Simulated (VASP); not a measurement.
Input of a VASP 6.6.1 run:

Contents of INCAR:

```
SYSTEM = LuN3O9
PREC = Accurate
ENCUT = 1000
EDIFF = 1E-6
ISMEAR = 0
SIGMA = 0.01
LREAL = .False.
LASPH = .True.
NELM = 120
ALGO = Normal
ISIF = 2
LWAVE = .False.
LCHARG = .False.
GGA = PE
NBANDS = 59
GGA_COMPAT = .False.
NELMDL = -8
```

KPOINTS

```
regular mesh
0
Gamma
  1 1 1
  0 0 0
```

Contents of POSCAR:

```
LuN3O9
1.0
   14.8300000000      0.0000000000      0.0000000000
    0.0000000000     15.7300000000      0.0000000000
    0.0000000000      0.0000000000     11.1000000000
Lu O N
1 9 3
Direct
    0.4343938000      0.4999173600      0.5002234200
    0.5682636500      0.5154310200      0.5950414400
    0.5682636500      0.4844030500      0.4054054100
    0.6963007400      0.4999160800      0.5002234200
    0.3532083600      0.6014621700      0.5950414400
    0.3817100500      0.6169764800      0.4054054100
    0.3034410000      0.7137584200      0.5002234200
    0.3817087000      0.3828588700      0.5950414400
    0.3532070100      0.3983731700      0.4054054100
    0.3034389800      0.2860775600      0.5002234200
    0.6163014200      0.4999167200      0.5002234200
    0.3434403200      0.6484412000      0.5002234200
    0.3434389800      0.3513947900      0.5002234200
```

Potentials or basis: VASP PAW PBE potentials, release 64 (Lu, O_h, N_h).

Run with:

```sh
$ cat potpaw_PBE.64/Lu/POTCAR potpaw_PBE.64/O_h/POTCAR potpaw_PBE.64/N_h/POTCAR > POTCAR
$ mpirun -np 1 vasp_gam > vasp.out
```

Problem. What does it give for the largest force?

Solution. 1.093 eV/Å.

Problem. Estimate the gap between the frontier levels.

Solution. 3.81 eV.

Forces on the atoms (eV/Å):
```
Lu  -0.012  0.000  0.000
O   -0.318  0.159  0.725
O   -0.318 -0.159 -0.725
O    1.093  0.000  0.000
O    0.025 -0.362  0.727
O    0.303 -0.202 -0.728
O   -0.541  0.939  0.000
O    0.303  0.202  0.728
O    0.025  0.362 -0.727
O   -0.541 -0.939  0.000
N   -0.418  0.000  0.000
N    0.199 -0.347  0.001
N    0.199  0.347 -0.001
```

Caveat: spin-orbit coupling is left out, which moves the levels of the heavy elements.

Cost: the PBE single point behind this (13 atoms in its input) took 20 min on one MPI rank of Intel Xeon Platinum 8488C (Sapphire Rapids). The host was shared with other jobs.
